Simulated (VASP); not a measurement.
# CuI (F-43m) in VASP: single point with PBE

Aim: the single point of CuI with PBE.

Everything below comes from runs of VASP 6.6.1. Logs are shortened: lines on timing, memory, paths and dates and some standing lists are left out, and cuts for length are marked.

## 1. The cell of the first run

Symmetry: F-43m, No. 216, cubic system. Conventional cell: a = 6.143 Å, b = 6.143 Å, c = 6.143 Å, α = 90.00°, β = 90.00°, γ = 90.00°. Cu (site symmetry -43m) has 4 I at 2.66 Å within 3.5 Å. I (site symmetry -43m) has 4 Cu at 2.66 Å within 3.5 Å.

## 2. Single point, PBE

INCAR

```
SYSTEM = CuI
  ALGO = Normal
  EDIFF = 1E-6
  ENCUT = 600
  GGA = PE
  GGA_COMPAT = .False.
  ISIF = 2
  ISMEAR = 0
  LASPH = .True.
  LCHARG = .False.
  LREAL = .False.
  LWAVE = .False.
  NBANDS = 16
  NELM = 120
  PREC = Accurate
  SIGMA = 0.01
```

KPOINTS

```
k-points
0
Gamma
  5 5 5
  0 0 0
```

POSCAR

```
CuI
1.0
    0.0000000000      3.0713927327      3.0713927327
    3.0713927327      0.0000000000      3.0713927327
    3.0713927327      3.0713927327      0.0000000000
Cu I
1 1
Direct
    0.2500000000      0.2500000000      0.2500000000
    0.0000000000      0.0000000000      0.0000000000
```

Potentials or basis: VASP PAW PBE potentials, release 64 (Cu, I).

Launch:

```
cat potpaw_PBE.64/Cu/POTCAR potpaw_PBE.64/I/POTCAR > POTCAR
mpirun -np 1 vasp_std > vasp.out
```

OUTCAR:

```text
SYSTEM = CuI
   EDIFF = 1E-6
   ENCUT = 600
   GGA = PE
   ISIF = 2
   ISMEAR = 0
   LASPH = .True.
   LREAL = .False.
   NELM = 120
   PREC = Accurate

 ion  position               nearest neighbor table
   1  0.250  0.250  0.250-   2 2.66   2 2.66   2 2.66   2 2.66
   2  0.000  0.000  0.000-   1 2.66   1 2.66   1 2.66   1 2.66

  LATTYP: Found a face centered cubic cell.
 ALAT       =     6.1427854654

  Lattice vectors:

 A1 = (   0.0000000000,   3.0713927327,   3.0713927327)
 A2 = (   3.0713927327,   0.0000000000,   3.0713927327)
 A3 = (   3.0713927327,   3.0713927327,   0.0000000000)

Analysis of symmetry for initial positions (statically):
=====================================================================
 Subroutine PRICEL returns:
 Original cell was already a primitive cell.

 Routine SETGRP: Setting up the symmetry group for a
 face centered cubic supercell.

 Subroutine GETGRP returns: Found 24 space group operations
 (whereof 24 operations were pure point group operations)
 out of a pool of 48 trial point group operations.

The static configuration has the point symmetry T_d .

Analysis of symmetry for dynamics (positions and initial velocities):
=====================================================================
 Subroutine PRICEL returns:
 Original cell was already a primitive cell.

 Routine SETGRP: Setting up the symmetry group for a
 face centered cubic supercell.

 Subroutine GETGRP returns: Found 24 space group operations
 (whereof 24 operations were pure point group operations)
 out of a pool of 48 trial point group operations.

The dynamic configuration has the point symmetry T_d .

 Subroutine INISYM returns: Found 24 space group operations
 (whereof 24 operations are pure point group operations),
 and found     1 'primitive' translations

----------------------------------------------------------------------------------------

                                     Primitive cell

  volume of cell :      57.9477

  direct lattice vectors                    reciprocal lattice vectors
     0.000000000  3.071392733  3.071392733    -0.162792597  0.162792597  0.162792597
     3.071392733  0.000000000  3.071392733     0.162792597 -0.162792597  0.162792597
     3.071392733  3.071392733  0.000000000     0.162792597  0.162792597 -0.162792597

  length of vectors
     4.343605258  4.343605258  4.343605258     0.281965049  0.281965049  0.281965049

  position of ions in fractional coordinates (direct lattice)
     0.250000000  0.250000000  0.250000000
     0.000000000  0.000000000  0.000000000

  ion indices of the primitive-cell ions
   primitive index   ion index
                 1           1
                 2           2

----------------------------------------------------------------------------------------

 KPOINTS: k-points

Automatic generation of k-mesh.
 Grid dimensions read from file:
 generate k-points for:    5    5    5

 Generating k-lattice:

  Cartesian coordinates                     Fractional coordinates (reciprocal lattice)
    -0.032558519  0.032558519  0.032558519     0.200000000  0.000000000  0.000000000
     0.032558519 -0.032558519  0.032558519     0.000000000  0.200000000  0.000000000
     0.032558519  0.032558519 -0.032558519     0.000000000  0.000000000  0.200000000

  Length of vectors
     0.056393010  0.056393010  0.056393010

  Shift w.r.t. Gamma in fractional coordinates (k-lattice)
     0.000000000  0.000000000  0.000000000

 Subroutine IBZKPT returns following result:
 ===========================================

 Found     10 irreducible k-points:

 Following reciprocal coordinates:
            Coordinates               Weight
  0.000000  0.000000  0.000000      1.000000
  0.200000  0.000000  0.000000      8.000000
  0.400000  0.000000  0.000000      8.000000
  0.200000  0.200000  0.000000      6.000000
  0.400000  0.200000  0.000000     24.000000
 -0.400000  0.200000  0.000000     24.000000
 -0.200000  0.200000  0.000000     12.000000
  0.400000  0.400000  0.000000      6.000000
 -0.400000  0.400000  0.000000     12.000000
 -0.400000  0.400000  0.200000     24.000000
   k-points           NKPTS =     10   k-points in BZ     NKDIM =     10   number of bands    NBANDS=     16
   number of dos      NEDOS =    301   number of ions     NIONS =      2
   total plane-waves  NPLWV =  46656
   dimension x,y,z NGX =    36 NGY =   36 NGZ =   36
   dimension x,y,z NGXF=    72 NGYF=   72 NGZF=   72
   ions per type =               1   1
   NGX,Y,Z   is equivalent  to a cutoff of  13.78, 13.78, 13.78 a.u.
   NGXF,Y,Z  is equivalent  to a cutoff of  27.56, 27.56, 27.56 a.u.
 SYSTEM =  CuI
   PREC   = accura    normal or accurate (medium, high low for compatibility)
   ISTART =      0    job   : 0-new  1-cont  2-samecut
   ICHARG =      2    charge: 1-file 2-atom 10-const
   ISPIN  =      1    spin polarized calculation?
   LNONCOLLINEAR =      F non collinear calculations
   LSORBIT =      F    spin-orbit coupling
   LASPH  =      T    aspherical Exc in radial PAW
   ENCUT  =  600.0 eV  44.10 Ry    6.64 a.u.   8.68  8.68  8.68*2*pi/ulx,y,z
   NELM   =    120;   NELMIN=  2; NELMDL= -5     # of ELM steps
   EDIFF  = 0.1E-05   stopping-criterion for ELM
   LREAL  =      F    real-space projection
   EDIFFG = 0.1E-04   stopping-criterion for IOM
   NSW    =      0    number of steps for IOM
   IBRION =     -1    ionic relax: 0-MD 1-quasi-New 2-CG
   NFREE  =      0    steps in history (QN), initial steepest desc. (CG)
   ISIF   =      2    stress and relaxation
   ISYM   =      2    0-nonsym 1-usesym 2-fastsym
   POTIM  = 0.5000    time-step for ionic-motion
   TEBEG  =    0.0;   TEEND  =   0.0 temperature during run
   PSTRESS=    0.0 pullay stress
   NELECT =      18.0000    total number of electrons
   NUPDOWN=      -1.0000    fix difference up-down
   EMIN   =  10.00;   EMAX   =-10.00  energy-range for DOS
   EFERMI =   0.00;   METHOD = LEGACY
   ISMEAR =     0;   SIGMA  =   0.01  broadening in eV -4-tet -1-fermi 0-gaus
   EFERMI_NEDOS =   21; number of points for ismear=-14 and -15
   IALGO  =     38    algorithm
   IMIX   =      4    mixing-type and parameters
     AMIX     =   0.40;   BMIX     =  1.00
     AMIX_MAG =   1.60;   BMIX_MAG =  1.00
  volume/ion in A,a.u.               =      28.97       195.53
  Fermi-wavevector in a.u.,A,eV,Ry     =   1.108716  2.095169 16.724978  1.229251
  Thomas-Fermi vector in A             =   2.245247
   LORBIT       =      0    0 simple, 1 ext, 2 COOP (PROOUT), +10 PAW based schemes
   GGA     = PE    functional components
   LHFCALC =     F    Hartree Fock is set to
   AEXX    =    0.0000 exact exchange contribution
   IVDW    =     0    specifies the selected vdW correction
   LEPSILON=     F    determine dielectric tensor
   LRPA    =     F    only Hartree local field effects (RPA)
 non-spin polarized calculation
 Gauss-broadening in eV      SIGMA  =   0.01
  energy-cutoff  :      600.00
  volume of cell :       57.95
 maximum number of plane-waves:      1944
   NGX = 17   NGY = 17   NGZ = 17

 number of electron      18.0000010 magnetization

 Free energy of the ion-electron system (eV)
  ---------------------------------------------------
  ext. energy  EPLUGINS =         0.00000000
  ---------------------------------------------------
  free energy    TOTEN  =        -5.54922818 eV

  energy without entropy =       -5.54922818  energy(sigma->0) =       -5.54922818

 E-fermi :   4.1057     XC(G=0):  -8.7544

 val. band max:        4.0196366879   @ k =   0.0000   0.0000   0.0000
 cond. band min:       5.0623256430   @ k =   0.0000   0.0000   0.0000
 fundamental gap:      1.0426889551
 Fermi energy:         4.1057335747

 k-point     1 :       0.0000    0.0000    0.0000
  band No.  band energies     occupation
      1      -9.7893      2.00000
      2       0.5513      2.00000
      3       0.5513      2.00000
      4       0.5513      2.00000
      5       2.3212      2.00000
      6       2.3212      2.00000
      7       4.0196      2.00000
      8       4.0196      2.00000
      9       4.0196      2.00000
     10       5.0623      0.00000
     11       8.9294      0.00000
     12       8.9294      0.00000
     13       8.9294      0.00000
     14      12.1380      0.00000
     15      13.5260      0.00000
     16      13.5260      0.00000

 k-point     2 :       0.2000    0.0000    0.0000
  band No.  band energies     occupation
      1      -9.6306      2.00000
      2      -0.1313      2.00000
      3       0.5600      2.00000
      4       0.5600      2.00000
      5       2.3123      2.00000
      6       2.3123      2.00000
      7       3.0565      2.00000
      8       3.7809      2.00000
      9       3.7809      2.00000
     10       6.1212      0.00000
     11       9.0314      0.00000
     12       9.3505      0.00000
     13       9.3505      0.00000
     14      12.6643      0.00000
     15      12.6643      0.00000
     16      13.1020      0.00000

 k-point     3 :       0.4000    0.0000    0.0000
  band No.  band energies     occupation
      1      -9.3451      2.00000
      2      -1.1594      2.00000
      3       0.5656      2.00000
      4       0.5656      2.00000
      5       2.3364      2.00000
      6       2.3364      2.00000
      7       2.4624      2.00000
      8       3.4309      2.00000
      9       3.4309      2.00000
     10       6.1771      0.00000
     11       9.4823      0.00000
     12       9.4823      0.00000
     13      10.9764      0.00000
     14      12.6771      0.00000
     15      13.8579      0.00000
     16      13.8579      0.00000

 k-point     4 :       0.2000    0.2000    0.0000
  band No.  band energies     occupation
      1      -9.5775      2.00000
      2      -0.1873      2.00000
      3       0.5077      2.00000
      4       0.5077      2.00000
      5       2.2564      2.00000
      6       2.3494      2.00000
      7       3.1828      2.00000
      8       3.4323      2.00000
      9       3.4323      2.00000
     10       6.8299      0.00000
     11       7.7499      0.00000
     12      10.1565      0.00000
     13      10.1565      0.00000
     14      11.1058      0.00000
     15      13.9125      0.00000
     16      14.5483      0.00000

 k-point     5 :       0.4000    0.2000    0.0000
  band No.  band energies     occupation
      1      -9.3296      2.00000
      2      -0.8843      2.00000
      3       0.3283      2.00000
      4       0.4994      2.00000
      5       2.2593      2.00000
      6       2.3661      2.00000
      7       2.5689      2.00000
      8       3.1063      2.00000
      9       3.1068      2.00000
     10       7.1402      0.00000
     11       8.3616      0.00000
     12       9.9433      0.00000
     13      10.6589      0.00000
     14      12.8656      0.00000
     15      14.6651      0.00000
     16      14.8604      0.00000

 k-point     6 :      -0.4000    0.2000    0.0000
  band No.  band energies     occupation
      1      -9.2253      2.00000
      2      -1.0916      2.00000
      3       0.0495      2.00000
      4       0.5490      2.00000
      5       2.2713      2.00000
      6       2.3236      2.00000
      7       2.4576      2.00000
      8       2.8498      2.00000
      9       3.2004      2.00000
     10       7.1840      0.00000
     11       8.9451      0.00000
     12      10.2789      0.00000
     13      10.9898      0.00000
     14      13.0139      0.00000
     15      13.5400      0.00000
     16      14.9126      0.00000

 k-point     7 :      -0.2000    0.2000    0.0000
  band No.  band energies     occupation
      1      -9.4252      2.00000
      2      -0.6309      2.00000
      3       0.2493      2.00000
      4       0.5907      2.00000
      5       2.2786      2.00000
      6       2.3456      2.00000
      7       2.7362      2.00000
      8       2.9783      2.00000
      9       3.6153      2.00000
     10       7.1098      0.00000
     11       9.0979      0.00000
     12       9.5209      0.00000
     13       9.7526      0.00000
     14      11.9499      0.00000
     15      14.0907      0.00000
     16      14.9642      0.00000

 k-point     8 :       0.4000    0.4000    0.0000
  band No.  band energies     occupation
      1      -9.1954      2.00000
      2      -1.1656      2.00000
      3       0.4373      2.00000
      4       0.4373      2.00000
      5       2.2267      2.00000
      6       2.3949      2.00000
      7       2.5572      2.00000
      8       2.7492      2.00000
      9       2.7492      2.00000
     10       6.8558      0.00000
     11       7.1186      0.00000
     12      12.2181      0.00000
     13      12.6914      0.00000
     14      12.6914      0.00000
     15      14.9008      0.00000
     16      16.9705      0.00000

 k-point     9 :      -0.4000    0.4000    0.0000
  band No.  band energies     occupation
      1      -9.1286      2.00000
      2      -1.1204      2.00000
      3      -0.0264      2.00000
      4       0.4672      2.00000
      5       2.2244      2.00000
      6       2.3610      2.00000
      7       2.4118      2.00000
      8       2.6531      2.00000
      9       2.8044      2.00000
     10       7.0525      0.00000
     11       8.0957      0.00000
     12      11.7149      0.00000
     13      12.1904      0.00000
     14      12.6771      0.00000
     15      14.3470      0.00000
     16      16.6532      0.00000

 k-point    10 :      -0.4000    0.4000    0.2000
  band No.  band energies     occupation
      1      -9.1669      2.00000
      2      -0.9469      2.00000
      3      -0.1428      2.00000
      4       0.4245      2.00000
      5       2.2737      2.00000
      6       2.2895      2.00000
      7       2.4891      2.00000
      8       2.5922      2.00000
      9       2.9592      2.00000
     10       8.0384      0.00000
     11       8.4762      0.00000
     12       9.5553      0.00000
     13      11.8585      0.00000
     14      12.7804      0.00000
     15      14.5117      0.00000
     16      16.6103      0.00000

------------------------ aborting loop because EDIFF is reached ----------------------------------------

  FORCE on cell =-STRESS in cart. coord.  units (eV):
  Direction    XX          YY          ZZ          XY          YZ          ZX
  --------------------------------------------------------------------------------------
  -------------------------------------------------------------------------------------
  Total       -0.2698732     -0.2698732     -0.2698732      0.0000000      0.0000000     -0.0000000
  in kB       -7.4616389     -7.4616389     -7.4616389      0.0000000      0.0000000     -0.0000000
  external PRESSURE =      -7.4616389 kB  Pullay stress =       0.0000000 kB

 VOLUME and BASIS-vectors are now :
 -----------------------------------------------------------------------------
  energy-cutoff  :      600.00
  volume of cell :       57.95
      direct lattice vectors                 reciprocal lattice vectors
     0.000000000  3.071392733  3.071392733    -0.162792597  0.162792597  0.162792597
     3.071392733  0.000000000  3.071392733     0.162792597 -0.162792597  0.162792597
     3.071392733  3.071392733  0.000000000     0.162792597  0.162792597 -0.162792597

 POSITION                                       TOTAL-FORCE (eV/Angst)
 -----------------------------------------------------------------------------------
      1.53570      1.53570      1.53570         0.000000      0.000000      0.000000
      0.00000      0.00000      0.00000        -0.000000     -0.000000     -0.000000
 -----------------------------------------------------------------------------------
    total drift:                               -0.000000     -0.000000     -0.000000

  FREE ENERGIE OF THE ION-ELECTRON SYSTEM (eV)
  ---------------------------------------------------
  free  energy   TOTEN  =        -5.5492281804 eV

  energy  without entropy=       -5.5492281804  energy(sigma->0) =       -5.54922818
```

Wall time 8.9 s (1 thread of Intel Xeon 8481C, shared host); peak memory 0.2 GiB.

What came out:

```yaml
Free_energy: -5.5492 eV
Pressure: -0.7 GPa
Band_gap_on_the_k_mesh: 1.04 eV
```

Caveat: spin-orbit coupling is left out, which moves the levels of the heavy elements.
